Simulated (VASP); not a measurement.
Here is a VASP 6.6.1 calculation.

File INCAR:

```
PREC = Accurate
ENCUT = 700
EDIFF = 1E-6
ISMEAR = -1
SIGMA = 0.05
LREAL = F
LASPH = T
NELM = 200
ALGO = Normal
ISIF = 2
LWAVE = F
LCHARG = F
ISPIN = 2
MAGMOM = 2 0
LORBIT = 11
LMAXMIX = 4
GGA = PE
NBANDS = 22
GGA_COMPAT = F
```

File KPOINTS:

```
regular mesh
0
Gamma
  11 11 11
```

The input POSCAR:

```
CoO
1.0
    1.4953654176      0.8633496264      2.4235510644
   -1.4953654176      0.8633496264      2.4235510644
    0.0000000000     -1.7266992528      2.4235510644
Co O
1 1
Direct
    0.0000000000      0.0000000000      0.0000000000
    0.5000000000      0.5000000000      0.5000000000
```

Potentials or basis: VASP PAW PBE potentials, release 64 (Co_sv, O).

Command:

```console
$ cat potpaw_PBE.64/Co_sv/POTCAR potpaw_PBE.64/O/POTCAR > POTCAR
$ mpirun -np 1 vasp_std > vasp.out
```

Question: What does it give for the pressure?

Answer: 2.4 GPa.

Question: Estimate the net moment.

Answer: 2.85 μB per cell.

Question: What does it give for the site moments?

Answer: Co +2.47; O +0.28 μB.

Stress tensor (GPa, compression positive):
```
2.57 0.00 0.00
0.00 2.57 0.00
0.00 0.00 2.01
```

Caveat: a cell with one magnetic atom can't hold antiferromagnetic order, which such compounds often take.

Timing: the PBE single point behind this (2 atoms in its input) took 5.3 min on one MPI rank of AMD EPYC 7R43 (Zen 3). The host was shared, so the time is rough.
